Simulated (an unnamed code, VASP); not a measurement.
## Two plane-wave programs on TePb

Contents of POSCAR:

```
TePb
1.0
    0.0000000000      3.3985503205      3.3985503205
    3.3985503205      0.0000000000      3.3985503205
    3.3985503205      3.3985503205      0.0000000000
Pb Te
1 1
Direct
    0.0000000000      0.0000000000      0.0000000000
    0.5000000000      0.5000000000      0.5000000000
```

File INCAR.step1:

```
ALGO = Normal
EDIFF = 1E-5
ENCUT = 520
GGA = PE
ISIF = 2
ISMEAR = 0
LASPH = True
LREAL = False
LWAVE = True
NBANDS = 17
NELM = 100
PREC = Accurate
SIGMA = 0.01
```

The input INCAR.step2:

```
ALGO = Normal
EDIFF = 1E-6
ENCUT = 520
GGA = PE
HFSCREEN = 0.2079
ISIF = 2
ISMEAR = 0
ISTART = 1
LASPH = True
LCHARG = True
LELF = True
LHFCALC = True
LREAL = False
LVHAR = True
LWAVE = False
NBANDS = 17
NELM = 100
PREC = Accurate
PRECFOCK = Normal
SIGMA = 0.01
```

Contents of KPOINTS:

```
k-points
0
Gamma
  4 4 4
```

Input for the unnamed code:

```yaml
crystal:
  lattice:
    - [0.0, 3.3985503205, 3.3985503205]
    - [3.3985503205, 0.0, 3.3985503205]
    - [3.3985503205, 3.3985503205, 0.0]
  atoms:
    - { symbol: Pb, position: [0.0, 0.0, 0.0] }
    - { symbol: Te, position: [0.5, 0.5, 0.5] }
kpoints:
  mp_grid: { grid: [4, 4, 4] }
  band_path:
    path:
      - [0.0, 0.0, 0.0]
      - [0.5, 0.0, 0.5]
      - [0.625, 0.25, 0.625]
      - [0.375, 0.375, 0.75]
      - [0.5, 0.5, 0.5]
      - [0.5, 0.25, 0.75]
    npoints: 1
hamiltonian:
  xc: hse06
scf:
  occupations: { method: fixed }
  n_extra_bands: 4
output:
  forces: true
  stress: true
  eigenvalues: true
```

Change from the starting cell: hydrostatic strain +4.0%.

Alike in both runs: task single point; functional HSE06; k mesh 4 × 4 × 4; no spin polarisation.

```csv
,VASP,unnamed code
version,VASP 6.6.1,unnamed code
potentials or method,"VASP PAW PBE potentials, release 64 (Pb_d, Te)","plane waves, PAW"
plane-wave cutoff (eV),520,420
occupations,"gaussian, width 0.01 eV",fixed
valence electrons in the cell,20,30
```

The unnamed code gave:

- gap on the k mesh at the Fermi level (eV): 1.42
- pressure (GPa): -4.0

Question: Estimate VASP's values.

Answer: gap on the k mesh at the Fermi level (eV): 1.39; pressure (GPa): -4.1.

VASP's potentials hold 20 valence electrons a cell and the unnamed code's 30, so a difference there can come from the potentials and not from the codes. The unnamed code's warnings: stress exchange threshold loose, stress scf threshold loose.

Neither program's run includes spin-orbit coupling.
